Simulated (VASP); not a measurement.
# AlC (I4/mmm) in VASP: single point with PBE

Aim: the single point of AlC with PBE.

Everything below comes from runs of VASP 6.6.1. Logs are shortened: lines on timing, memory, paths and dates and some standing lists are left out, and cuts for length are marked.

### Step 1. The cell of the first run

It takes space group I4/mmm (No. 139, tetragonal). Conventional cell: a = 4.549 Å, b = 4.549 Å, c = 6.743 Å, α = 90.00°, β = 90.00°, γ = 90.00°. Al (site symmetry -4m2) has 8 C at 2.30 to 2.83 Å and 4 Al at 2.83 Å within 3.0 Å. Al (site symmetry 4/mmm) has 2 C at 2.03 Å within 2.7 Å. Within 1.8 Å of C (site symmetry 4mm) lie 1 C at 1.34 Å. C (site symmetry 4/mmm) has 2 C at 1.34 Å within 1.8 Å.

The cell was generated, and may not be a known phase.

### Step 2. Single point, PBE

The input, INCAR:

```
PREC = Accurate
ENCUT = 600
EDIFF = 1E-6
ISMEAR = 0
SIGMA = 0.2
LREAL = F
LASPH = T
NELM = 120
ALGO = Normal
ISIF = 2
LWAVE = F
LCHARG = F
GGA = PE
NBANDS = 20
GGA_COMPAT = F
```

The input, KPOINTS:

```
Automatic mesh
0
Gamma
  5 5 5
```

The input, POSCAR:

```
AlC
1.0
   -2.2744980150      2.2744980150      3.3715920138
    2.2744980150     -2.2744980150      3.3715920138
    2.2744980150      2.2744980150     -3.3715920138
Al C
3 3
Direct
    0.7500000000      0.2500000000      0.5000000000
    0.2500000000      0.7500000000      0.5000000000
    0.0000000000      0.0000000000      0.0000000000
    0.3009041620      0.3009041620      0.0000000000
    0.6990958380      0.6990958380      0.0000000000
    0.5000000000      0.5000000000      0.0000000000
```

Potentials or basis: VASP PAW PBE potentials, release 64 (Al, C).

Launch:

```bash
> cat potpaw_PBE.64/Al/POTCAR potpaw_PBE.64/C/POTCAR > POTCAR
> mpirun -np 1 vasp_std > vasp.out
```

OUTCAR:

```text
PREC = Accurate
   ENCUT = 600
   EDIFF = 1E-6
   ISMEAR = 0
   LREAL = F
   LASPH = T
   NELM = 120
   ISIF = 2
   GGA = PE

 ion  position               nearest neighbor table
   1  0.750  0.250  0.500-   4 2.30   5 2.30   4 2.30   5 2.30   3 2.83   3 2.83   3 2.83   3 2.83
                             2 3.22   2 3.22   2 3.22   2 3.22
   2  0.250  0.750  0.500-   4 2.30   5 2.30   4 2.30   5 2.30   3 2.83   3 2.83   3 2.83   3 2.83
                             1 3.22   1 3.22   1 3.22   1 3.22
   3  0.000  0.000  0.000-   4 2.03   5 2.03   1 2.83   2 2.83   1 2.83   2 2.83   1 2.83   2 2.83
                             1 2.83   2 2.83
   4  0.301  0.301  0.000-   6 1.34   3 2.03   1 2.30   2 2.30   2 2.30   1 2.30
   5  0.699  0.699  0.000-   6 1.34   3 2.03   2 2.30   1 2.30   1 2.30   2 2.30
   6  0.500  0.500  0.000-   4 1.34   5 1.34

  LATTYP: Found a body centered tetragonal cell.
 ALAT       =     4.5489960300
 C/A-ratio  =     1.4823455512

  Lattice vectors:

 A1 = (  -2.2744980150,   2.2744980150,   3.3715920138)
 A2 = (   2.2744980150,  -2.2744980150,   3.3715920138)
 A3 = (   2.2744980150,   2.2744980150,  -3.3715920138)

Analysis of symmetry for initial positions (statically):
=====================================================================
 Subroutine PRICEL returns:
 Original cell was already a primitive cell.

 Routine SETGRP: Setting up the symmetry group for a
 body centered tetragonal supercell.

 Subroutine GETGRP returns: Found 16 space group operations
 (whereof 16 operations were pure point group operations)
 out of a pool of 16 trial point group operations.

The static configuration has the point symmetry D_4h.

Analysis of symmetry for dynamics (positions and initial velocities):
=====================================================================
 Subroutine PRICEL returns:
 Original cell was already a primitive cell.

 Routine SETGRP: Setting up the symmetry group for a
 body centered tetragonal supercell.

 Subroutine GETGRP returns: Found 16 space group operations
 (whereof 16 operations were pure point group operations)
 out of a pool of 16 trial point group operations.

The dynamic configuration has the point symmetry D_4h.

 Subroutine INISYM returns: Found 16 space group operations
 (whereof 16 operations are pure point group operations),
 and found     1 'primitive' translations

----------------------------------------------------------------------------------------
[... 97 lines left out ...]
   NSW    =      0    number of steps for IOM
   IBRION =     -1    ionic relax: 0-MD 1-quasi-New 2-CG
   NFREE  =      0    steps in history (QN), initial steepest desc. (CG)
   ISIF   =      2    stress and relaxation
   ISYM   =      2    0-nonsym 1-usesym 2-fastsym
   POTIM  = 0.5000    time-step for ionic-motion
   TEBEG  =    0.0;   TEEND  =   0.0 temperature during run
   PSTRESS=    0.0 pullay stress
   NELECT =      21.0000    total number of electrons
   NUPDOWN=      -1.0000    fix difference up-down
   EMIN   =  10.00;   EMAX   =-10.00  energy-range for DOS
   EFERMI =   0.00;   METHOD = LEGACY
   ISMEAR =     0;   SIGMA  =   0.20  broadening in eV -4-tet -1-fermi 0-gaus
   EFERMI_NEDOS =   21; number of points for ismear=-14 and -15
   IALGO  =     38    algorithm
   IMIX   =      4    mixing-type and parameters
     AMIX     =   0.40;   BMIX     =  1.00
     AMIX_MAG =   1.60;   BMIX_MAG =  1.00
  volume/ion in A,a.u.               =      11.63        78.47
  Fermi-wavevector in a.u.,A,eV,Ry     =   1.097133  2.073280 16.377339  1.203700
  Thomas-Fermi vector in A             =   2.233487
   LORBIT       =      0    0 simple, 1 ext, 2 COOP (PROOUT), +10 PAW based schemes
   GGA     = PE    functional components
   LHFCALC =     F    Hartree Fock is set to
   AEXX    =    0.0000 exact exchange contribution
   IVDW    =     0    specifies the selected vdW correction
   LEPSILON=     F    determine dielectric tensor
   LRPA    =     F    only Hartree local field effects (RPA)
 non-spin polarized calculation
 Gauss-broadening in eV      SIGMA  =   0.20
  energy-cutoff  :      600.00
  volume of cell :       69.77
 maximum number of plane-waves:      2341
 NGX is ok and might be reduce to    40

 number of electron      20.9999999 magnetization

 Free energy of the ion-electron system (eV)
  ---------------------------------------------------
  ext. energy  EPLUGINS =         0.00000000
  ---------------------------------------------------
  free energy    TOTEN  =       -34.27370773 eV

  energy without entropy =      -34.24637925  energy(sigma->0) =      -34.26004349

 E-fermi :   7.9294     XC(G=0): -10.7977

 val. band max:        7.9198535758   @ k =   0.4000   0.4000  -0.0000
 cond. band min:       8.1376996294   @ k =  -0.4000   0.4000   0.4000
 fundamental gap:      0.2178460536
 Fermi energy:         7.9293685306

 k-point     1 :       0.0000    0.0000    0.0000
  band No.  band energies     occupation
      1      -9.1247      2.00000
      2      -5.2817      2.00000
      3      -2.0321      2.00000
      4       1.5033      2.00000
      5       2.3288      2.00000
      6       2.3288      2.00000
[... 403 lines left out ...]
     19      15.9550      0.00000
     20      15.9550      0.00000

------------------------ aborting loop because EDIFF is reached ----------------------------------------

  FORCE on cell =-STRESS in cart. coord.  units (eV):
  Direction    XX          YY          ZZ          XY          YZ          ZX
  --------------------------------------------------------------------------------------
  -------------------------------------------------------------------------------------
  Total       -0.1208331     -0.1208331     -0.3680208      0.0000000      0.0000000      0.0000000
  in kB       -2.7747910     -2.7747910     -8.4511686      0.0000000      0.0000000      0.0000000
  external PRESSURE =      -4.6669169 kB  Pullay stress =       0.0000000 kB

 VOLUME and BASIS-vectors are now :
 -----------------------------------------------------------------------------
  energy-cutoff  :      600.00
  volume of cell :       69.77
      direct lattice vectors                 reciprocal lattice vectors
    -2.274498015  2.274498015  3.371592014     0.000000000  0.219828726  0.148297895
     2.274498015 -2.274498015  3.371592014     0.219828726  0.000000000  0.148297895
     2.274498015  2.274498015 -3.371592014     0.219828726  0.219828726  0.000000000

 POSITION                                       TOTAL-FORCE (eV/Angst)
 -----------------------------------------------------------------------------------
      0.00000      2.27450      1.68580         0.000000      0.000000     -0.000000
      2.27450      0.00000      1.68580         0.000000      0.000000     -0.000000
      0.00000      0.00000      0.00000         0.000000      0.000000     -0.000000
      0.00000      0.00000      2.02905        -0.000000     -0.000000     -0.021526
      0.00000      0.00000      4.71413         0.000000      0.000000      0.021526
      0.00000      0.00000      3.37159         0.000000      0.000000     -0.000000
 -----------------------------------------------------------------------------------
    total drift:                               -0.000000     -0.000000     -0.000000

  FREE ENERGIE OF THE ION-ELECTRON SYSTEM (eV)
  ---------------------------------------------------
  free  energy   TOTEN  =       -34.2737077338 eV

  energy  without entropy=      -34.2463792473  energy(sigma->0) =      -34.26004349
```

stdout:

```text
POSCAR found type information on POSCAR AlC
 POSCAR found :  2 types and       6 ions
 scaLAPACK will be used
 LDA part: xc-table for (Slater+PW92), standard interpolation
 POSCAR, INCAR and KPOINTS ok, starting setup
 FFT: planning ... GRIDC
 FFT: planning ... GRID_SOFT
 FFT: planning ... GRID
 WAVECAR not read
 entering main loop
```

Wall time 42 s (1 thread of Intel Xeon 8481C, shared host); peak memory 0.23 GiB.

Results:

* Free energy: -34.2737 eV
* Pressure: -0.5 GPa
* Largest force: 0.022 eV/Å
* Band gap on the k mesh: zero (an odd number of electrons rules out a gap without spin polarisation)

Forces on the atoms (eV/Å):
```
Al   0.000  0.000  0.000
Al   0.000  0.000  0.000
Al   0.000  0.000  0.000
C    0.000  0.000 -0.022
C    0.000  0.000  0.022
C    0.000  0.000  0.000
```

Caveat: an odd number of electrons without spin polarisation forces a metal; a magnetic or distorted state may lie lower.

The gap in the log of VASP goes by the Fermi energy; the results here count the filled bands.